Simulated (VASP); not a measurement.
Write the native input for VASP 6.6.1 that does the following.

```yaml
Task: single point
Functional: PBE
Potentials_or_basis: VASP PAW PBE potentials, release 64 (H, Ti_sv, Ni)
Cutoff: 600 eV
k_mesh: 4 × 4 × 6
Occupations: gaussian, width 0.236 eV
Spin: no spin polarisation
Dipole_correction: no
Further_INCAR_settings: ALGO = Normal; EDIFF = 1e-06; NBANDS = 34
```

The structure of TiNiH2 lies in POSCAR:

```
TiNiH2
1.0
    4.7307550000      0.0000000000      0.0000000000
   -0.5792760000      4.6840200000      0.0000000000
    0.0000000000      0.0000000000      2.8487020000
H Ti Ni
4 2 2
Direct
    0.0000000000      0.0000000000      0.0000000000
    0.5000000000      0.0000000000      0.0000000000
    0.0000000000      0.5000000000      0.5000000000
    0.5000000000      0.5000000000      0.0000000000
    0.2740000000      0.2310000000      0.5000000000
    0.7260000000      0.7690000000      0.5000000000
    0.2000000000      0.7360000000      0.0000000000
    0.8000000000      0.2640000000      0.0000000000
```

These files were run (other wordings do the same):

INCAR

```
SYSTEM = TiNiH2
PREC = Accurate ; ENCUT = 600
EDIFF = 1E-6 ; ISMEAR = 0
SIGMA = 0.236 ; LREAL = .False.
LASPH = .True. ; NELM = 120
ALGO = Normal ; ISIF = 2
LWAVE = .False. ; LCHARG = .True.
GGA = PE ; LELF = .True.
LVHAR = .True. ; NBANDS = 34
GGA_COMPAT = .False.
```

KPOINTS

```
regular mesh
0
Gamma
  4 4 6
  0 0 0
```

Potentials or basis: VASP PAW PBE potentials, release 64 (H, Ti_sv, Ni).

Launch:

```console
$ cat potpaw_PBE.64/H/POTCAR potpaw_PBE.64/Ti_sv/POTCAR potpaw_PBE.64/Ni/POTCAR > POTCAR
$ mpirun -np 1 vasp_std > vasp.out
```

It gave:

The pressure is -2.7 GPa, the largest force is 1.205 eV/Å and the band gap on the k mesh is zero (band 24 reaches 9.30 eV, above the bottom of band 25 at 8.34 eV).

Caveat: the k points lie up to 0.37 Å⁻¹ apart; forces of over 1 eV/Å act on the atoms, so gaps and moduli don't describe the material at rest.

Run time: 97 s on 1 thread of Intel(R) Xeon(R) Platinum 8375C CPU @ 2.90GHz (Ice Lake), with other jobs on the host, peak memory 0.25 GiB.
